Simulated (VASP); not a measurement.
Set up this calculation in VASP 6.6.1, as the native input.

- Task: single point
- Functional: PBE
- Potentials or basis: VASP PAW PBE potentials, release 64 (Sn_d, Ga_d, In_d)
- Cutoff: 400 eV
- k mesh: 1 × 1 × 1, shifted
- Occupations: fermi-dirac, width 0.0862 eV
- Spin: no spin polarisation
- Dipole correction: no
- Further INCAR settings: ALGO = Normal; EDIFF = 1e-06; NBANDS = 122; ISYM = 0

The structure of In3Ga4Sn9 lies in POSCAR:

```
In3Ga4Sn9
1.0
    7.6657200000      0.3808630000     -0.1746800000
    0.3808630000      7.4897890000      0.1940520000
   -0.1746800000      0.1940520000      7.6861450000
Sn Ga In
9 4 3
Direct
    0.6391287753      0.1688186619      0.6117759183
    0.5573322979      0.0124318998      0.1594698475
    0.9581458899      0.4876532212      0.5730317137
    0.3706141694      0.7350517600      0.3553954055
    0.7663826547      0.2817069148      0.2987438998
    0.7528634423      0.8140487179      0.8689683065
    0.2270849353      0.7834285521      0.9789241966
    0.9524496891      0.7110109185      0.2356502279
    0.1604006114      0.1444916558      0.1959337072
    0.0165489878      0.5174435535      0.9171514226
    0.2092715592      0.2212790630      0.5012662279
    0.3561896574      0.4155026261      0.0834597960
    0.3748628421      0.0903695220      0.8442065112
    0.3658471266      0.4830808684      0.6877104670
    0.9515476182      0.1657252897      0.8734270579
    0.9829078756      0.9098093664      0.5532876391
```

These files were run (other wordings do the same):

INCAR

```
PREC = Accurate
ENCUT = 400
EDIFF = 1E-6
ISMEAR = -1
SIGMA = 0.0862
LREAL = F
LASPH = T
NELM = 120
ALGO = Normal
ISIF = 2
LWAVE = F
LCHARG = T
GGA = PE
LELF = T
LVHAR = T
ISYM = 0
NBANDS = 122
GGA_COMPAT = F
```

KPOINTS

```
Automatic mesh
0
Gamma
  1 1 1
  0.25 0.25 0.25
```

Potentials or basis: VASP PAW PBE potentials, release 64 (Sn_d, Ga_d, In_d).

Launch:

```sh
$ cat potpaw_PBE.64/Sn_d/POTCAR potpaw_PBE.64/Ga_d/POTCAR potpaw_PBE.64/In_d/POTCAR > POTCAR
$ mpirun -np 1 vasp_std > vasp.out
```

Results of the run:

```
Pressure               : 4.0 GPa
Largest force          : 1.648 eV/Å
Band gap on the k mesh : zero (an odd number of electrons rules out a gap without spin polarisation)
```

Caveat: the k points lie up to 0.84 Å⁻¹ apart, too coarse for converged energies and pressures of a metal; the atoms stand as in a frame of molecular dynamics; spin-orbit coupling is left out, which moves the levels of the heavy elements.

Run time: 77 s on 1 thread of Intel(R) Xeon(R) Processor (Emerald Rapids), on a shared host, peak memory 0.35 GiB.
